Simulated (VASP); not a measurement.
A run of VASP 6.6.1:

File INCAR:

```
PREC     = Accurate       # precision mode
ENCUT    = 500            # plane-wave cutoff, eV
EDIFF    = 1E-6           # SCF threshold, eV
ISMEAR   = -1             # smearing method
SIGMA    = 0.1            # smearing width, eV
LREAL    = False          # projectors in reciprocal space
LASPH    = True           # aspherical terms in the spheres
NELM     = 120            # most SCF steps
ALGO     = Normal         # electronic algorithm
ISIF     = 2              # what is computed and relaxed
LWAVE    = False          # write WAVECAR
LCHARG   = True           # write CHGCAR
GGA      = CA             # functional
LELF     = True           # ELF
LVHAR    = True         
NBANDS   = 28             # bands
GGA_COMPAT= False
```

The input KPOINTS:

```
Automatic mesh
0
Gamma
  3 3 3
```

Contents of POSCAR:

```
BaSr3
1.0
    0.0000000000      4.8750300000      4.8750300000
    4.8750300000      0.0000000000      4.8750300000
    4.8750300000      4.8750300000      0.0000000000
Ba Sr
1 3
Direct
    0.0000000000      0.0000000000      0.0000000000
    0.2500000000      0.2500000000      0.2500000000
    0.7500000000      0.7500000000      0.7500000000
    0.5000000000      0.5000000000      0.5000000000
```

Potentials or basis: VASP PAW LDA potentials, release 64 (Ba_sv, Sr_sv).

Launch:

```console
$ cat potpaw_LDA.64/Ba_sv/POTCAR potpaw_LDA.64/Sr_sv/POTCAR > POTCAR
$ mpirun -np 1 vasp_std > vasp.out
```

Hardware: 1 thread of Intel Xeon 8481C (shared host).

Estimate the wall time of this run.

Wall time 21 s on 1 thread of Intel Xeon 8481C, on a shared host, peak memory 0.27 GiB. Counts: scf iterations 12, k points 4.
